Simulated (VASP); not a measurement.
**SiO2: single point with PBE**

The system is SiO2.

```
CELL_PARAMETERS angstrom
-2.69613 4.92173 4.56118
2.69613 -4.92173 4.56118
2.56601 4.85045 -4.56118
ATOMIC_POSITIONS crystal
Si 0.92749 0.82547 0.06355
Si 0.73808 0.13606 0.56355
Si 0.07251 0.17453 0.93645
Si 0.26192 0.86394 0.43645
O 0.12896 0.87896 0.25000
O 0.87104 0.12104 0.75000
O 0.80538 0.47508 0.74837
O 0.22671 0.05701 0.75163
O 0.19462 0.52492 0.25163
O 0.77329 0.94299 0.24837
O 0.00000 0.00000 0.00000
O 0.50000 0.00000 0.50000
```

This cell differs from its parent crystal: biaxial strain in the a-b plane: +2.0 %.

| Quantity | Value |
| --- | --- |
| Program | VASP 6.6.1 |
| Task | single point |
| Functional | PBE |
| Potentials or basis | VASP PAW PBE potentials, release 64 (Si, O) |
| Cutoff | 520 eV |
| k mesh | 6 × 6 × 6 |
| Occupations | gaussian, width 0.02 eV |
| Spin | no spin polarisation |
| Dipole correction | no |
| Further INCAR settings | ALGO = Normal; EDIFF = 1e-07; NBANDS = 44 |

The pressure is -5.1 GPa, the largest force is 0.595 eV/Å and the band gap on the k mesh is 5.22 eV.

Forces in eV/Å, atoms in the order of the input:
```
Si  -0.126  0.511  0.277
Si  -0.126  0.511 -0.277
Si   0.126 -0.511 -0.277
Si   0.126 -0.511  0.277
O    0.000  0.000 -0.315
O    0.000  0.000  0.315
O    0.307  0.279  0.099
O   -0.307 -0.279  0.099
O   -0.307 -0.279 -0.099
O    0.307  0.279 -0.099
O    0.000  0.000  0.000
O    0.000  0.000  0.000
```

Stress tensor (GPa, compression positive):
```
-2.92 -0.75  0.00
-0.75 -7.14  0.00
 0.00  0.00 -5.12
```

Levels at points of the mesh, in eV from the valence-band top:
```tsv
k point	band 28	band 29	band 30	band 31	band 32	band 33	band 34	band 35	band 36	band 37
(0.00, 0.00, 0.00)	-1.03	-0.83	-0.63	-0.36	0.00	5.22	8.02	8.47	8.49	8.91
(0.50, 0.00, 0.00)	-0.98	-0.49	-0.41	-0.26	-0.13	6.18	6.82	8.17	8.68	8.83
(0.00, 0.50, 0.00)	-1.10	-0.78	-0.75	-0.62	-0.14	7.07	7.82	8.06	8.48	8.93
(0.50, 0.50, 0.00)	-1.22	-0.84	-0.84	-0.27	-0.27	7.40	7.40	8.62	8.62	8.73
(0.00, 0.00, 0.50)	-1.14	-0.88	-0.88	-0.37	-0.37	7.49	7.49	8.53	8.53	8.72
(0.50, 0.50, 0.50)	-1.18	-0.49	-0.18	-0.16	-0.02	7.02	7.19	7.45	7.75	8.39
```

It took 38 min on 1 thread of Intel Xeon 8259CL, with other jobs on the host, peak memory 0.71 GiB.

Caveat: the cell differs from its parent crystal (biaxial strain in the a-b plane: +2.0 %); the cell stands under tension. A k mesh can miss the band edges.
